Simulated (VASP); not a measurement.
Write the native input for VASP 6.6.1 that does the following.

```
Task                   : single point
Functional             : LDA
Potentials or basis    : VASP PAW LDA potentials, release 64 (Si, O_h)
Cutoff                 : 1340 eV
k mesh                 : 6 × 6 × 10
Occupations            : gaussian, width 0.05 eV
Spin                   : no spin polarisation
Dipole correction      : no
Further INCAR settings : ALGO = Normal; EDIFF = 1e-06; NBANDS = 25
```

The structure of SiO2 lies in POSCAR:

```
SiO2
1.0
    3.9634002722      0.0000000000      0.0000000000
    0.0000000000      3.9634002722      0.0000000000
    0.0000000000      0.0000000000      2.8314531545
Si O
2 4
Direct
    0.5000000000      0.5000000000      0.5000000000
    0.0000000000      0.0000000000      0.0000000000
    0.6944252994      0.6944252994      0.0000000000
    0.1944252994      0.8055747006      0.5000000000
    0.3055747006      0.3055747006      0.0000000000
    0.8055747006      0.1944252994      0.5000000000
```

One way to write it, as run:

INCAR

```
SYSTEM = SiO2
ALGO = Normal
EDIFF = 1E-6
ENCUT = 1340
GGA_COMPAT = .FALSE.
ISIF = 2
ISMEAR = 0
LASPH = .TRUE.
LCHARG = .TRUE.
LELF = .TRUE.
LREAL = .FALSE.
LVHAR = .TRUE.
LWAVE = .FALSE.
NBANDS = 25
NELM = 120
PREC = Accurate
SIGMA = 0.05
```

KPOINTS

```
k-points
0
G
  6 6 10
  0 0 0
```

Potentials or basis: VASP PAW LDA potentials, release 64 (Si, O_h).

Launch:

```bash
$ cat potpaw_LDA.64/Si/POTCAR potpaw_LDA.64/O_h/POTCAR > POTCAR
$ mpirun -np 1 vasp_std > vasp.out
```

Results of the run:

```
Pressure               : 10.0 GPa
Largest force          : 0.577 eV/Å
Band gap on the k mesh : 5.22 eV
```

Caveat: the stress differs along the axes, from -22 to 26 GPa.

Run time: 110 s on 1 thread of Intel(R) Xeon(R) 6975P-C (Granite Rapids), on a shared host, peak memory 0.34 GiB.
